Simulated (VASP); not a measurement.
## Si2C3: single point with PBE

Crystal: Si2C3.

```
CELL_PARAMETERS angstrom
4.25357 -1.90225 0.00000
4.25357 1.90225 0.00000
-4.25357 0.00000 4.25357
ATOMIC_POSITIONS crystal
Si 0.20000 0.20000 0.60000
Si 0.80000 0.80000 0.40000
C 0.00000 0.00000 0.00000
C 0.40000 0.40000 0.20000
C 0.60000 0.60000 0.80000
```

```
Program             : VASP 6.6.1
Task                : single point
Functional          : PBE
Potentials or basis : VASP PAW PBE potentials, release 64 (Si, C)
Cutoff              : 520 eV
k mesh              : 6 × 6 × 6
Occupations         : gaussian, width 0.1 eV
Spin                : no spin polarisation
```

```yaml
Pressure: -23.2 GPa
Largest_force: 0.641 eV/Å
Band_gap_on_the_k_mesh: zero (bands 10 and 11 overlap by 1.80 eV)
```

Forces on the atoms (eV/Å):
```
Si  -0.293  0.000  0.570
Si   0.293  0.000 -0.570
C    0.000  0.000  0.000
C    0.160  0.000  0.269
C   -0.160  0.000 -0.269
```

Stress tensor (GPa, compression positive):
```
-20.65   0.00  -0.13
  0.00 -22.69   0.00
 -0.13   0.00 -26.21
```

Levels at points of the mesh, in eV from the Fermi level:
| k point | band 6 | band 7 | band 8 | band 9 | band 10 | band 11 | band 12 | band 13 | band 14 | band 15 |
| --- | --- | --- | --- | --- | --- | --- | --- | --- | --- | --- |
| (0.00, 0.00, 0.00) | -2.33 | -2.31 | -1.49 | -1.33 | -1.10 | -0.56 | -0.35 | 0.23 | 0.73 | 1.08 |
| (0.50, 0.00, 0.00) | -5.22 | -3.05 | -2.72 | -0.70 | 0.06 | 0.27 | 0.52 | 1.86 | 2.18 | 2.57 |
| (0.00, 0.50, 0.50) | -5.27 | -2.96 | -2.73 | -0.74 | -0.45 | 0.31 | 0.54 | 1.87 | 2.65 | 2.76 |
| (0.50, 0.50, 0.00) | -3.99 | -0.34 | -0.01 | 0.90 | 0.98 | 1.02 | 1.20 | 1.34 | 2.10 | 2.80 |
| (0.00, 0.00, 0.50) | -3.60 | -2.39 | -2.31 | -1.99 | -1.65 | 1.28 | 1.32 | 1.64 | 1.98 | 2.80 |
| (0.50, 0.50, 0.50) | -3.98 | -2.47 | -2.24 | -2.18 | -1.77 | 1.01 | 1.33 | 1.47 | 1.63 | 3.00 |

Wall time 38 s on 1 thread of Intel(R) Xeon(R) 6975P-C (Granite Rapids), on a shared host, peak memory 0.26 GiB.

Caveat: the stress differs along the axes, from -26 to -21 GPa.
